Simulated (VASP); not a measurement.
Runs of VASP 6.6.1 on Na. The structure is that of space group Fm-3m (No. 225), or close to it. The cells are those of the table. This isn't the form of Na at room conditions, which is bcc.

```tsv
task	cell	k mesh	gap on the mesh (eV)	pressure (GPa)
single point	a = 2.267 Å, angles 60.0°, 1 atom	14 × 14 × 14	none	201.8
single point	a = 2.154 Å, angles 60.0°, 1 atom	22 × 22 × 22	none	303.0
relaxation of cell and atoms	relaxed to 400 GPa from a = 2.076 Å, angles 60.0°, 1 atom	22 × 22 × 22	none	400.0
single point	a = 2.267 Å, angles 60.0°, 1 atom	22 × 22 × 22	none	(a)
relaxation of cell and atoms	relaxed to 300 GPa from a = 2.154 Å, angles 60.0°, 1 atom	22 × 22 × 22	none	300.0
```

Alike in all rows: level PBEsol; potentials or basis VASP PAW PBE potentials, release 64 (Na_pv); no spin polarisation; cutoff (eV) 500; smearing gaussian 0.1 eV.

**Question.** Estimate the missing entries.

**Answer.** (a) 201.7.

Caveats: the PAW data sets were made with another functional, which shifts forces and pressure a little; the cell stands under pressure (at least some runs); the cell is relaxed towards a set pressure, so the run minimises the enthalpy, not the energy (at least some runs); atoms lie so close that the PAW spheres overlap strongly, which falsifies energies and pressures (at least some runs).

A gap of «none» marks levels without a gap at the run's occupations.

Wall times: PBEsol single point (3 runs), 6.9 to 23 s each; PBEsol cell relaxation (2 runs), 13 to 19 s each. They ran on one MPI rank of Intel Xeon (Emerald Rapids) or Intel Xeon 8481C. Launch command: `mpirun -np 1 vasp_std > vasp.out`. The times give a sense of scale, and aren't a controlled comparison. The hosts were shared with other jobs, which can slow a run.
